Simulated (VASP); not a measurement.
# ZrAs2S2 (an interface model) in VASP: single point with PBE+D3(BJ)

Aim: the single point of ZrAs2S2 (an interface model) with PBE+D3(BJ).

Program: VASP 6.6.1. These are calculated values, not measurements. Logs are shortened: lines on timing, memory, paths and dates and some standing lists are left out, and cuts for length are marked.

## (1) The cell of the first run

The cell holds layers of an interface, 5 atoms: a = 3.609 Å, b = 3.609 Å, c = 22.500 Å, α = 90.00°, β = 90.00°, γ = 120.00°.

## (2) Single point, PBE+D3(BJ)

Input file INCAR:

```
PREC     = Accurate       # precision mode
ENCUT    = 400            # plane-wave cutoff, eV
EDIFF    = 1E-6           # SCF threshold, eV
ISMEAR   = 0              # smearing method
SIGMA    = 0.04           # smearing width, eV
LREAL    = False          # projectors in reciprocal space
LASPH    = True           # aspherical terms in the spheres
NELM     = 120            # most SCF steps
ALGO     = Normal         # electronic algorithm
ISIF     = 2              # what is computed and relaxed
LWAVE    = False          # write WAVECAR
LCHARG   = True           # write CHGCAR
LDIPOL   = True         
IDIPOL   = 3            
DIPOL    = 0.5 0.5 0.493
GGA      = PE             # functional
IVDW     = 12             # dispersion correction
LELF     = True           # ELF
LVHAR    = True         
LVACPOTAV= True         
NBANDS   = 25             # bands
GGA_COMPAT= False        
NELMDL   = -8
```

Input file KPOINTS:

```
Automatic mesh
0
Gamma
  12 12 1
```

Input file POSCAR:

```
ZrAs2S2
1.0
    3.6093869210      0.0000000000      0.0000000000
   -1.8046934605      3.1258207657      0.0000000000
    0.0000000000      0.0000000000     22.5000000000
S Zr As
2 1 2
Direct
    0.3333333333      0.6666666667      0.3354414062
    0.6666666667      0.3333333333      0.4667909998
    0.0000000000      0.0000000000      0.4009400640
    0.0000000000      0.0000000000      0.5998500319
    0.3333333333      0.6666666667      0.6614219425
```

Potentials or basis: VASP PAW PBE potentials, release 64 (S, Zr_sv, As).

Launch:

```
$ cat potpaw_PBE.64/S/POTCAR potpaw_PBE.64/Zr_sv/POTCAR potpaw_PBE.64/As/POTCAR > POTCAR
$ mpirun -np 1 vasp_std > vasp.out
```

OUTCAR:

```text
PREC = Accurate
   ENCUT = 400
   EDIFF = 1E-6
   ISMEAR = 0
   LREAL = False
   LASPH = True
   NELM = 120
   ISIF = 2
   GGA = PE
   IVDW = 12
   NELMDL = -8
 IVDW          = 12

 ion  position               nearest neighbor table
   1  0.333  0.667  0.335-   3 2.55   3 2.55   3 2.55
   2  0.667  0.333  0.467-   3 2.56   3 2.56   3 2.56
   3  0.000  0.000  0.401-   1 2.55   1 2.55   1 2.55   2 2.56   2 2.56   2 2.56
   4  0.000  0.000  0.600-   5 2.50   5 2.50   5 2.50
   5  0.333  0.667  0.661-   4 2.50   4 2.50   4 2.50

  LATTYP: Found a hexagonal cell.
 ALAT       =     3.6093869210
 C/A-ratio  =     6.2337456450

  Lattice vectors:

 A1 = (   3.6093869210,   0.0000000000,   0.0000000000)
 A2 = (  -1.8046934605,   3.1258207657,   0.0000000000)
 A3 = (   0.0000000000,   0.0000000000,  22.5000000000)

Analysis of symmetry for initial positions (statically):
=====================================================================
 Subroutine PRICEL returns:
 Original cell was already a primitive cell.

 Routine SETGRP: Setting up the symmetry group for a
 hexagonal supercell.

 Subroutine GETGRP returns: Found  6 space group operations
 (whereof  6 operations were pure point group operations)
 out of a pool of 24 trial point group operations.

The static configuration has the point symmetry C_3v.

Analysis of symmetry for dynamics (positions and initial velocities):
=====================================================================
 Subroutine PRICEL returns:
 Original cell was already a primitive cell.

 Routine SETGRP: Setting up the symmetry group for a
 hexagonal supercell.

 Subroutine GETGRP returns: Found  6 space group operations
 (whereof  6 operations were pure point group operations)
 out of a pool of 24 trial point group operations.

The dynamic configuration has the point symmetry C_3v.

 Subroutine INISYM returns: Found  6 space group operations
 (whereof  6 operations are pure point group operations),
 and found     1 'primitive' translations

----------------------------------------------------------------------------------------

                                     Primitive cell

  volume of cell :     253.8517

  direct lattice vectors                    reciprocal lattice vectors
     3.609386921  0.000000000  0.000000000     0.277055362  0.159957988  0.000000000
    -1.804693461  3.125820766  0.000000000     0.000000000  0.319915976  0.000000000
     0.000000000  0.000000000 22.500000000     0.000000000  0.000000000  0.044444444

  length of vectors
     3.609386921  3.609386921 22.500000000     0.319915976  0.319915976  0.044444444

  position of ions in fractional coordinates (direct lattice)
     0.333333333  0.666666667  0.335441406
     0.666666667  0.333333333  0.466791000
     0.000000000  0.000000000  0.400940064
     0.000000000  0.000000000  0.599850032
     0.333333333  0.666666667  0.661421942

  ion indices of the primitive-cell ions
   primitive index   ion index
                 1           1
                 2           2
                 3           3
                 4           4
                 5           5

----------------------------------------------------------------------------------------

 KPOINTS: Automatic mesh

Automatic generation of k-mesh.
 Grid dimensions read from file:
 generate k-points for:   12   12    1

 Generating k-lattice:

  Cartesian coordinates                     Fractional coordinates (reciprocal lattice)
     0.023087947  0.013329832  0.000000000     0.083333333  0.000000000  0.000000000
     0.000000000  0.026659665  0.000000000     0.000000000  0.083333333  0.000000000
     0.000000000  0.000000000  0.044444444     0.000000000  0.000000000  1.000000000

  Length of vectors
     0.026659665  0.026659665  0.044444444

  Shift w.r.t. Gamma in fractional coordinates (k-lattice)
     0.000000000  0.000000000  0.000000000

 Subroutine IBZKPT returns following result:
 ===========================================

 Found     19 irreducible k-points:

 Following reciprocal coordinates:
            Coordinates               Weight
  0.000000  0.000000  0.000000      1.000000
  0.083333 -0.000000  0.000000      6.000000
  0.166667  0.000000  0.000000      6.000000
  0.250000 -0.000000  0.000000      6.000000
  0.333333  0.000000  0.000000      6.000000
  0.416667  0.000000  0.000000      6.000000
[... 11 lines left out ...]
  0.333333  0.250000  0.000000     12.000000
  0.333333  0.333333  0.000000      2.000000
   k-points           NKPTS =     19   k-points in BZ     NKDIM =     19   number of bands    NBANDS=     25
   number of dos      NEDOS =    301   number of ions     NIONS =      5
   total plane-waves  NPLWV =  86400
   dimension x,y,z NGX =    24 NGY =   24 NGZ =  150
   dimension x,y,z NGXF=    48 NGYF=   48 NGZF=  300
   ions per type =               2   1   2
   NGX,Y,Z   is equivalent  to a cutoff of  11.05, 11.05, 11.08 a.u.
   NGXF,Y,Z  is equivalent  to a cutoff of  22.11, 22.11, 22.17 a.u.
 SYSTEM =  unknown system
   PREC   = accura    normal or accurate (medium, high low for compatibility)
   ISTART =      0    job   : 0-new  1-cont  2-samecut
   ICHARG =      2    charge: 1-file 2-atom 10-const
   ISPIN  =      1    spin polarized calculation?
   LNONCOLLINEAR =      F non collinear calculations
   LSORBIT =      F    spin-orbit coupling
   LASPH  =      T    aspherical Exc in radial PAW
   ENCUT  =  400.0 eV  29.40 Ry    5.42 a.u.   5.89  5.89 36.69*2*pi/ulx,y,z
   NELM   =    120;   NELMIN=  2; NELMDL= -8     # of ELM steps
   EDIFF  = 0.1E-05   stopping-criterion for ELM
   LREAL  =      F    real-space projection
   EDIFFG = 0.1E-04   stopping-criterion for IOM
   NSW    =      0    number of steps for IOM
   IBRION =     -1    ionic relax: 0-MD 1-quasi-New 2-CG
   NFREE  =      0    steps in history (QN), initial steepest desc. (CG)
   ISIF   =      2    stress and relaxation
   ISYM   =      2    0-nonsym 1-usesym 2-fastsym
   POTIM  = 0.5000    time-step for ionic-motion
   TEBEG  =    0.0;   TEEND  =   0.0 temperature during run
   PSTRESS=    0.0 pullay stress
   NELECT =      34.0000    total number of electrons
   NUPDOWN=      -1.0000    fix difference up-down
   EMIN   =  10.00;   EMAX   =-10.00  energy-range for DOS
   EFERMI =   0.00;   METHOD = LEGACY
   ISMEAR =     0;   SIGMA  =   0.04  broadening in eV -4-tet -1-fermi 0-gaus
   EFERMI_NEDOS =   21; number of points for ismear=-14 and -15
   IALGO  =     38    algorithm
   IMIX   =      4    mixing-type and parameters
     AMIX     =   0.40;   BMIX     =  1.00
     AMIX_MAG =   1.60;   BMIX_MAG =  1.00
  volume/ion in A,a.u.               =      50.77       342.62
  Fermi-wavevector in a.u.,A,eV,Ry     =   0.837609  1.582851  9.545686  0.701588
  Thomas-Fermi vector in A             =   1.951527
   LORBIT       =      0    0 simple, 1 ext, 2 COOP (PROOUT), +10 PAW based schemes
   GGA     = PE    functional components
   LHFCALC =     F    Hartree Fock is set to
   AEXX    =    0.0000 exact exchange contribution
   IVDW    =    12    specifies the selected vdW correction
   LEPSILON=     F    determine dielectric tensor
   LRPA    =     F    only Hartree local field effects (RPA)
 non-spin polarized calculation
 Gauss-broadening in eV      SIGMA  =   0.04
  energy-cutoff  :      400.00
  volume of cell :      253.85
 maximum number of plane-waves:      4632
 NGX is ok and might be reduce to    24
   NGX = 11   NGY = 11   NGZ = 73

 dipolmoment           0.000000      0.000000      0.006678 electrons x Angstroem

 number of electron      34.0000002 magnetization

 dipolmoment           0.000000      0.000000     -0.000462 electrons x Angstroem

 Free energy of the ion-electron system (eV)
  ---------------------------------------------------
  ext. energy  EPLUGINS =         0.00000000
  ---------------------------------------------------
  free energy    TOTEN  =       -30.68822573 eV

  energy without entropy =      -30.68785242  energy(sigma->0) =      -30.68803907

 E-fermi :  -0.8280     XC(G=0):  -4.8179

 val. band max:       -0.8650657591   @ k =   0.0000   0.0000   0.0000
 cond. band min:      -0.7882392101   @ k =   0.5000  -0.0000   0.0000
 fundamental gap:      0.0768265490
 Fermi energy:        -0.8279624917

 k-point     1 :       0.0000    0.0000    0.0000
  band No.  band energies     occupation
      1     -50.5442      2.00000
      2     -28.6248      2.00000
      3     -28.4537      2.00000
      4     -28.4537      2.00000
      5     -14.3811      2.00000
      6     -14.2228      2.00000
[... 17 lines left out ...]
     24       3.4432      0.00000
     25       3.4432      0.00000

 k-point     2 :       0.0833   -0.0000    0.0000
  band No.  band energies     occupation
      1     -50.5427      2.00000
      2     -28.6202      2.00000
      3     -28.4748      2.00000
      4     -28.4582      2.00000
      5     -14.2970      2.00000
      6     -14.1406      2.00000
[... 17 lines left out ...]
     24       3.1343      0.00000
     25       3.4085      0.00000

 k-point     3 :       0.1667    0.0000    0.0000
  band No.  band energies     occupation
      1     -50.5384      2.00000
      2     -28.6078      2.00000
      3     -28.5316      2.00000
      4     -28.4704      2.00000
      5     -14.0620      2.00000
      6     -13.8965      2.00000
[... 17 lines left out ...]
     24       3.4342      0.00000
     25       3.4431      0.00000

 k-point     4 :       0.2500   -0.0000    0.0000
  band No.  band energies     occupation
      1     -50.5325      2.00000
      2     -28.6104      2.00000
      3     -28.5884      2.00000
      4     -28.4871      2.00000
      5     -13.7473      2.00000
      6     -13.4898      2.00000
[... 17 lines left out ...]
     24       3.6609      0.00000
     25       3.6778      0.00000

 k-point     5 :       0.3333    0.0000    0.0000
  band No.  band energies     occupation
      1     -50.5266      2.00000
      2     -28.6846      2.00000
      3     -28.5722      2.00000
      4     -28.5038      2.00000
      5     -13.5005      2.00000
      6     -13.1411      2.00000
[... 17 lines left out ...]
     24       3.7374      0.00000
     25       3.8444      0.00000

 k-point     6 :       0.4167    0.0000    0.0000
  band No.  band energies     occupation
      1     -50.5223      2.00000
      2     -28.7388      2.00000
      3     -28.5594      2.00000
      4     -28.5159      2.00000
      5     -13.4337      2.00000
      6     -12.9506      2.00000
[... 17 lines left out ...]
     24       3.9671      0.00000
     25       4.4103      0.00000
[... 253 lines left out ...]
 k-point    16 :       0.4167    0.1667    0.0000
  band No.  band energies     occupation
      1     -50.5193      2.00000
      2     -28.7317      2.00000
      3     -28.5696      2.00000
      4     -28.5511      2.00000
      5     -13.2994      2.00000
      6     -12.9220      2.00000
[... 17 lines left out ...]
     24       3.5727      0.00000
     25       4.5992      0.00000

 k-point    17 :       0.2500    0.2500    0.0000
  band No.  band energies     occupation
      1     -50.5207      2.00000
      2     -28.6996      2.00000
      3     -28.5823      2.00000
      4     -28.5540      2.00000
      5     -13.2007      2.00000
      6     -13.1086      2.00000
[... 17 lines left out ...]
     24       3.9518      0.00000
     25       4.5222      0.00000

 k-point    18 :       0.3333    0.2500    0.0000
  band No.  band energies     occupation
      1     -50.5185      2.00000
      2     -28.7017      2.00000
      3     -28.6127      2.00000
      4     -28.5489      2.00000
      5     -13.1797      2.00000
      6     -13.0045      2.00000
[... 17 lines left out ...]
     24       3.8480      0.00000
     25       4.3541      0.00000

 k-point    19 :       0.3333    0.3333    0.0000
  band No.  band energies     occupation
      1     -50.5177      2.00000
      2     -28.6637      2.00000
      3     -28.6631      2.00000
      4     -28.5469      2.00000
      5     -13.0958      2.00000
      6     -13.0451      2.00000
[... 17 lines left out ...]
     24       3.7224      0.00000
     25       4.2756      0.00000

------------------------ aborting loop because EDIFF is reached ----------------------------------------

 Edisp (eV)   -1.45651

 E8    (eV) :    -0.6386

  FORCE on cell =-STRESS in cart. coord.  units (eV):
  Direction    XX          YY          ZZ          XY          YZ          ZX
  --------------------------------------------------------------------------------------
  -------------------------------------------------------------------------------------
  Total       0.22871     0.22871     0.07431     0.00000     0.00000    -0.00000
  in kB       1.44349     1.44349     0.46900     0.00000     0.00000    -0.00000
  external pressure =        1.12 kB  Pullay stress =        0.00 kB

 VOLUME and BASIS-vectors are now :
 -----------------------------------------------------------------------------
  energy-cutoff  :      400.00
  volume of cell :      253.85
      direct lattice vectors                 reciprocal lattice vectors
     3.609386921  0.000000000  0.000000000     0.277055362  0.159957988  0.000000000
    -1.804693461  3.125820766  0.000000000     0.000000000  0.319915976  0.000000000
     0.000000000  0.000000000 22.500000000     0.000000000  0.000000000  0.044444444

 POSITION                                       TOTAL-FORCE (eV/Angst)
 -----------------------------------------------------------------------------------
     -0.00000      2.08388      7.54743         0.000000      0.000000     -0.007037
      1.80469      1.04194     10.50280        -0.000000      0.000000      0.007998
      0.00000      0.00000      9.02115        -0.000000      0.000000     -0.002016
      0.00000      0.00000     13.49663        -0.000000      0.000000     -0.077639
     -0.00000      2.08388     14.88199        -0.000000     -0.000000      0.078694
 -----------------------------------------------------------------------------------
    total drift:                                0.000000     -0.000000      0.000177

  FREE ENERGIE OF THE ION-ELECTRON SYSTEM (eV)
  ---------------------------------------------------
  free  energy   TOTEN  =       -32.1447354149 eV

  energy  without entropy=      -32.1443621092  energy(sigma->0) =      -32.14454876

 vacuum level on the upper side and lower side of the slab         4.583         4.591
```

Run time: 2.5 min. Hardware: 1 thread of Intel Xeon (Emerald Rapids), shared host; peak memory 0.33 GiB.

Results:

```
Free energy                : -32.1447 eV
Largest force              : 0.079 eV/Å
Band gap on the k mesh     : 0.08 eV (least direct gap 0.79 eV)
Dispersion energy per atom : -0.291 eV
```

Forces in eV/Å, atoms in the order of the input:
```
S    0.000  0.000 -0.007
S    0.000  0.000  0.008
Zr   0.000  0.000 -0.002
As   0.000  0.000 -0.078
As   0.000  0.000  0.079
```

Levels at points of the mesh, in eV from the valence-band top:
| k point | band 13 | band 14 | band 15 | band 16 | band 17 | band 18 | band 19 | band 20 | band 21 | band 22 |
| --- | --- | --- | --- | --- | --- | --- | --- | --- | --- | --- |
| (0.00, 0.00, 0.00) | -0.88 | -0.88 | -0.08 | 0.00 | 0.00 | 0.82 | 0.82 | 1.59 | 2.17 | 3.51 |
| (0.50, 0.00, 0.00) | -3.29 | -2.24 | -1.92 | -1.76 | -1.35 | 0.08 | 2.02 | 2.68 | 3.04 | 3.26 |
